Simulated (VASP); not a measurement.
A run of VASP 6.6.1 is set up as follows.

Contents of INCAR:

```
PREC = Accurate ; ENCUT = 400
EDIFF = 1E-6 ; ISMEAR = 0
SIGMA = 0.04 ; LREAL = False
LASPH = True ; NELM = 120
ALGO = Normal ; ISIF = 2
LWAVE = False ; LCHARG = False
LDIPOL = True ; IDIPOL = 3
DIPOL = 0.5 0.5 0.498 ; GGA = PS
IVDW = 13 ; NBANDS = 35
GGA_COMPAT = False ; NELMDL = -8
```

Contents of KPOINTS:

```
Automatic mesh
0
Gamma
  12 12 1
```

The input POSCAR:

```
TeW2Se3
1.0
    3.3033090957      0.0000000000      0.0000000000
   -1.6516545479      2.8607495934      0.0000000000
    0.0000000000      0.0000000000     25.0400000000
Se W Te
3 2 1
Direct
    0.6666666667      0.3333333333      0.3047035047
    0.6666666667      0.3333333333      0.4370441963
    0.0000000000      0.0000000000      0.5567516820
    0.3333333333      0.6666666667      0.3709270971
    0.3333333333      0.6666666667      0.6223813095
    0.0000000000      0.0000000000      0.6982081848
```

Potentials or basis: VASP PAW PBE potentials, release 64 (Se, W_sv, Te).

Launch:

```bash
$ cat potpaw_PBE.64/Se/POTCAR potpaw_PBE.64/W_sv/POTCAR potpaw_PBE.64/Te/POTCAR > POTCAR
$ mpirun -np 1 vasp_std > vasp.out
```

(1) Predict the band gap on the k mesh.

(2) What does it give for the largest force?

(3) Predict the dispersion energy per atom.

## Answers

(1) 0.96 eV (least direct gap 1.54 eV).

(2) 0.057 eV/Å.

(3) -0.254 eV.

Caveat: the PAW data sets were made with another functional, which shifts forces and pressure a little; spin-orbit coupling is left out, which moves the levels of the heavy elements.

Timing: the PBEsol+D4 single point behind this (6 atoms in its input) took 3.9 min of wall time on one MPI rank of Intel Xeon 8481C. The host was shared with other jobs.
